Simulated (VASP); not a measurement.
# Zr3Si (R-3m) in VASP: a series of runs

Zr3Si is run at these levels: PBE; tasks: single point, relaxation of cell and atoms.

Program: VASP 6.6.1. These are calculated values, not measurements. Logs are shortened: lines on timing, memory, paths and dates and some standing lists are left out, and cuts for length are marked.

## (1) The cell of the first run

Symmetry: R-3m, No. 166, trigonal system. The conventional cell has a = 5.061 Å, b = 5.061 Å, c = 8.892 Å, α = 90.00°, β = 90.00°, γ = 120.00°. Zr (site symmetry 2/m) has 4 Zr at 2.53 Å and 2 Si at 2.53 Å within 3.3 Å. Si (site symmetry -3m) has 6 Zr at 2.53 Å within 3.3 Å.

## (2) Single point, PBE

INCAR

```
ALGO = Fast
EDIFF = 1E-6
ENCUT = 520
GGA = PE
ISIF = 2
ISMEAR = 0
LASPH = T
LCHARG = F
LREAL = F
LWAVE = F
NBANDS = 28
NELM = 100
PREC = Accurate
SIGMA = 0.1
```

KPOINTS

```
k-points
0
Gamma
  6 6 6
```

POSCAR

```
Zr3Si
1.0
    2.5304098200      1.4609327900      2.9638950200
   -2.5304098200      1.4609327900      2.9638950200
    0.0000000000     -2.9218655800      2.9638950200
Zr Si
3 1
Direct
    0.5000000000      0.5000000000      0.0000000000
    0.0000000000      0.5000000000      0.5000000000
    0.5000000000      0.0000000000      0.5000000000
    0.0000000000      0.0000000000      0.0000000000
```

Potentials or basis: VASP PAW PBE potentials, release 64 (Zr_sv, Si).

Launch:

```sh
> cat potpaw_PBE.64/Zr_sv/POTCAR potpaw_PBE.64/Si/POTCAR > POTCAR
> mpirun -np 1 vasp_std > vasp.out
```

OUTCAR:

```text
EDIFF = 1E-6
   ENCUT = 520
   GGA = PE
   ISIF = 2
   ISMEAR = 0
   LASPH = T
   LREAL = F
   NELM = 100
   PREC = Accurate

 ion  position               nearest neighbor table
   1  0.500  0.500  0.000-   2 2.53   3 2.53   3 2.53   2 2.53   4 2.53   4 2.53   4 3.30   4 3.30
                             3 3.30   2 3.30   2 3.30   3 3.30
   2  0.000  0.500  0.500-   1 2.53   4 2.53   4 2.53   1 2.53   3 2.53   3 2.53   3 3.30   3 3.30
                             1 3.30   4 3.30   1 3.30   4 3.30
   3  0.500  0.000  0.500-   1 2.53   4 2.53   1 2.53   4 2.53   2 2.53   2 2.53   2 3.30   2 3.30
                             1 3.30   4 3.30   4 3.30   1 3.30
   4  0.000  0.000  0.000-   2 2.53   3 2.53   2 2.53   3 2.53   1 2.53   1 2.53   1 3.30   1 3.30
                             2 3.30   3 3.30   3 3.30   2 3.30

  LATTYP: Found a trigonal (rhomboedric) cell.
 ALAT       =     4.1619673429
 COS(alpha) =     0.2607107555

  Lattice vectors:

 A1 = (   2.5304098200,   1.4609327900,   2.9638950200)
 A2 = (  -2.5304098200,   1.4609327900,   2.9638950200)
 A3 = (   0.0000000000,  -2.9218655800,   2.9638950200)

Analysis of symmetry for initial positions (statically):
=====================================================================
 Subroutine PRICEL returns:
 Original cell was already a primitive cell.

 Routine SETGRP: Setting up the symmetry group for a
 trigonal (rhombohedral) supercell.

 Subroutine GETGRP returns: Found 12 space group operations
 (whereof 12 operations were pure point group operations)
 out of a pool of 12 trial point group operations.

The static configuration has the point symmetry D_3d.

Analysis of symmetry for dynamics (positions and initial velocities):
=====================================================================
 Subroutine PRICEL returns:
 Original cell was already a primitive cell.

 Routine SETGRP: Setting up the symmetry group for a
 trigonal (rhombohedral) supercell.

 Subroutine GETGRP returns: Found 12 space group operations
 (whereof 12 operations were pure point group operations)
 out of a pool of 12 trial point group operations.

The dynamic configuration has the point symmetry D_3d.

 Subroutine INISYM returns: Found 12 space group operations
 (whereof 12 operations are pure point group operations),
 and found     1 'primitive' translations

----------------------------------------------------------------------------------------

                                     Primitive cell

  volume of cell :      65.7408

  direct lattice vectors                    reciprocal lattice vectors
     2.530409820  1.460932790  2.963895020     0.197596451  0.114082364  0.112464622
    -2.530409820  1.460932790  2.963895020    -0.197596451  0.114082364  0.112464622
     0.000000000 -2.921865580  2.963895020     0.000000000 -0.228164728  0.112464622

  length of vectors
     4.161967343  4.161967343  4.161967342     0.254376560  0.254376560  0.254376561

  position of ions in fractional coordinates (direct lattice)
     0.500000000  0.500000000  0.000000000
     0.000000000  0.500000000  0.500000000
     0.500000000  0.000000000  0.500000000
     0.000000000  0.000000000  0.000000000

  ion indices of the primitive-cell ions
   primitive index   ion index
                 1           1
                 2           2
                 3           3
                 4           4

----------------------------------------------------------------------------------------

 KPOINTS: k-points

Automatic generation of k-mesh.
 Grid dimensions read from file:
 generate k-points for:    6    6    6

 Generating k-lattice:

  Cartesian coordinates                     Fractional coordinates (reciprocal lattice)
     0.032932742  0.019013727  0.018744104     0.166666667  0.000000000  0.000000000
    -0.032932742  0.019013727  0.018744104     0.000000000  0.166666667  0.000000000
     0.000000000 -0.038027455  0.018744104     0.000000000  0.000000000  0.166666667

  Length of vectors
     0.042396093  0.042396093  0.042396093

  Shift w.r.t. Gamma in fractional coordinates (k-lattice)
     0.000000000  0.000000000  0.000000000

 Subroutine IBZKPT returns following result:
 ===========================================

 Found     32 irreducible k-points:

 Following reciprocal coordinates:
            Coordinates               Weight
  0.000000  0.000000  0.000000      1.000000
  0.166667 -0.000000  0.000000      6.000000
  0.333333 -0.000000 -0.000000      6.000000
  0.500000 -0.000000  0.000000      3.000000
  0.166667  0.166667  0.000000      6.000000
  0.333333  0.166667 -0.000000     12.000000
[... 16 lines left out ...]
  0.500000  0.500000  0.166667      6.000000
 -0.333333  0.500000  0.166667     12.000000
 [... further k-points ...]
   k-points           NKPTS =     32   k-points in BZ     NKDIM =     32   number of bands    NBANDS=     28
   number of dos      NEDOS =    301   number of ions     NIONS =      4
   total plane-waves  NPLWV =  32768
   dimension x,y,z NGX =    32 NGY =   32 NGZ =   32
   dimension x,y,z NGXF=    64 NGYF=   64 NGZF=   64
   ions per type =               3   1
   NGX,Y,Z   is equivalent  to a cutoff of  12.78, 12.78, 12.78 a.u.
   NGXF,Y,Z  is equivalent  to a cutoff of  25.56, 25.56, 25.56 a.u.
 SYSTEM =  unknown system
   PREC   = accura    normal or accurate (medium, high low for compatibility)
   ISTART =      0    job   : 0-new  1-cont  2-samecut
   ICHARG =      2    charge: 1-file 2-atom 10-const
   ISPIN  =      1    spin polarized calculation?
   LNONCOLLINEAR =      F non collinear calculations
   LSORBIT =      F    spin-orbit coupling
   LASPH  =      T    aspherical Exc in radial PAW
   ENCUT  =  520.0 eV  38.22 Ry    6.18 a.u.   7.74  7.74  7.74*2*pi/ulx,y,z
   NELM   =    100;   NELMIN=  2; NELMDL= -5     # of ELM steps
   EDIFF  = 0.1E-05   stopping-criterion for ELM
   LREAL  =      F    real-space projection
   EDIFFG = 0.1E-04   stopping-criterion for IOM
   NSW    =      0    number of steps for IOM
   IBRION =     -1    ionic relax: 0-MD 1-quasi-New 2-CG
   NFREE  =      0    steps in history (QN), initial steepest desc. (CG)
   ISIF   =      2    stress and relaxation
   ISYM   =      2    0-nonsym 1-usesym 2-fastsym
   POTIM  = 0.5000    time-step for ionic-motion
   TEBEG  =    0.0;   TEEND  =   0.0 temperature during run
   PSTRESS=    0.0 pullay stress
   NELECT =      40.0000    total number of electrons
   NUPDOWN=      -1.0000    fix difference up-down
   EMIN   =  10.00;   EMAX   =-10.00  energy-range for DOS
   EFERMI =   0.00;   METHOD = LEGACY
   ISMEAR =     0;   SIGMA  =   0.10  broadening in eV -4-tet -1-fermi 0-gaus
   EFERMI_NEDOS =   21; number of points for ismear=-14 and -15
   IALGO  =     68    algorithm
   IMIX   =      4    mixing-type and parameters
     AMIX     =   0.40;   BMIX     =  1.00
     AMIX_MAG =   1.60;   BMIX_MAG =  1.00
  volume/ion in A,a.u.               =      16.44       110.91
  Fermi-wavevector in a.u.,A,eV,Ry     =   1.387234  2.621492 26.183304  1.924419
  Thomas-Fermi vector in A             =   2.511475
   LORBIT       =      0    0 simple, 1 ext, 2 COOP (PROOUT), +10 PAW based schemes
   GGA     = PE    functional components
   LHFCALC =     F    Hartree Fock is set to
   AEXX    =    0.0000 exact exchange contribution
   IVDW    =     0    specifies the selected vdW correction
   LEPSILON=     F    determine dielectric tensor
   LRPA    =     F    only Hartree local field effects (RPA)
 non-spin polarized calculation
 RMM-DIIS sequential band-by-band and
 Gauss-broadening in eV      SIGMA  =   0.10
  energy-cutoff  :      520.00
  volume of cell :       65.74
 maximum number of plane-waves:      1784
   NGX = 15   NGY = 15   NGZ = 15

 number of electron      40.0000000 magnetization

 Free energy of the ion-electron system (eV)
  ---------------------------------------------------
  ext. energy  EPLUGINS =         0.00000000
  ---------------------------------------------------
  free energy    TOTEN  =       -26.96898876 eV

  energy without entropy =      -26.93743738  energy(sigma->0) =      -26.95321307

 E-fermi :  11.6903     XC(G=0): -12.1403

 val. band max:       11.6801924687   @ k =   0.5000   0.5000   0.1667
 cond. band min:      11.6917885049   @ k =  -0.1667   0.1667   0.0000
 fundamental gap:      0.0115960363
 Fermi energy:        11.6902791131

 k-point     1 :       0.0000    0.0000    0.0000
  band No.  band energies     occupation
      1     -36.7315      2.00000
      2     -35.7909      2.00000
      3     -35.7909      2.00000
      4     -17.1189      2.00000
      5     -15.5809      2.00000
      6     -15.5809      2.00000
[... 20 lines left out ...]
     27      18.5237      0.00000
     28      18.6253      0.00000

 k-point     2 :       0.1667   -0.0000    0.0000
  band No.  band energies     occupation
      1     -36.6802      2.00000
      2     -35.8517      2.00000
      3     -35.7912      2.00000
      4     -16.9283      2.00000
      5     -15.5553      2.00000
      6     -15.4364      2.00000
[... 20 lines left out ...]
     27      17.4071      0.00000
     28      17.6539      0.00000

 k-point     3 :       0.3333   -0.0000   -0.0000
  band No.  band energies     occupation
      1     -36.5455      2.00000
      2     -36.0053      2.00000
      3     -35.7919      2.00000
      4     -16.4893      2.00000
      5     -15.3916      2.00000
      6     -15.0293      2.00000
[... 20 lines left out ...]
     27      15.9316      0.00000
     28      17.3846      0.00000

 k-point     4 :       0.5000   -0.0000    0.0000
  band No.  band energies     occupation
      1     -36.4345      2.00000
      2     -36.1257      2.00000
      3     -35.7922      2.00000
      4     -16.2564      2.00000
      5     -14.8293      2.00000
      6     -14.7738      2.00000
[... 578 lines left out ...]
     27      16.7891      0.00000
     28      17.0864      0.00000

 k-point    23 :       0.5000    0.5000    0.1667
  band No.  band energies     occupation
      1     -36.4971      2.00000
      2     -36.0156      2.00000
      3     -35.8257      2.00000
      4     -16.5508      2.00000
      5     -15.4304      2.00000
      6     -15.0499      2.00000
[... 20 lines left out ...]
     27      15.4252      0.00000
     28      17.1294      0.00000

 k-point    24 :      -0.3333    0.5000    0.1667
  band No.  band energies     occupation
      1     -36.3932      2.00000
      2     -36.1356      2.00000
      3     -35.8208      2.00000
      4     -16.2040      2.00000
      5     -15.3520      2.00000
      6     -14.6475      2.00000
[... 20 lines left out ...]
     27      15.7497      0.00000
     28      16.7984      0.00000

 [... further k-points ...]

------------------------ aborting loop because EDIFF is reached ----------------------------------------

  FORCE on cell =-STRESS in cart. coord.  units (eV):
  Direction    XX          YY          ZZ          XY          YZ          ZX
  --------------------------------------------------------------------------------------
  -------------------------------------------------------------------------------------
  Total       31.5428379     31.5428379     -1.9155726     -0.0000000      0.0000000      0.0000000
  in kB      768.7341567    768.7341559    -46.6846406     -0.0000000      0.0000000      0.0000000
  external PRESSURE =     496.9278907 kB  Pullay stress =       0.0000000 kB

 VOLUME and BASIS-vectors are now :
 -----------------------------------------------------------------------------
  energy-cutoff  :      520.00
  volume of cell :       65.74
      direct lattice vectors                 reciprocal lattice vectors
     2.530409820  1.460932790  2.963895020     0.197596451  0.114082364  0.112464622
    -2.530409820  1.460932790  2.963895020    -0.197596451  0.114082364  0.112464622
     0.000000000 -2.921865580  2.963895020     0.000000000 -0.228164728  0.112464622

 POSITION                                       TOTAL-FORCE (eV/Angst)
 -----------------------------------------------------------------------------------
      0.00000      1.46093      2.96390         0.000000     -0.000000     -0.000000
     -1.26520     -0.73047      2.96390         0.000000      0.000000     -0.000000
      1.26520     -0.73047      2.96390        -0.000000     -0.000000      0.000000
      0.00000      0.00000      0.00000         0.000000     -0.000000      0.000000
 -----------------------------------------------------------------------------------
    total drift:                                0.000000      0.000000     -0.000000

  FREE ENERGIE OF THE ION-ELECTRON SYSTEM (eV)
  ---------------------------------------------------
  free  energy   TOTEN  =       -26.9689887645 eV

  energy  without entropy=      -26.9374373778  energy(sigma->0) =      -26.95321307
```

It took 33 s on 1 thread of Intel Xeon 6975P-C (Granite Rapids), shared host; peak memory 0.2 GiB.

What came out:

* Free energy: -26.9690 eV
* Pressure: 49.7 GPa
* Band gap on the k mesh: zero (band 20 reaches 12.46 eV, above the bottom of band 21 at 11.13 eV)

(Part 1 of 2 ends here.)
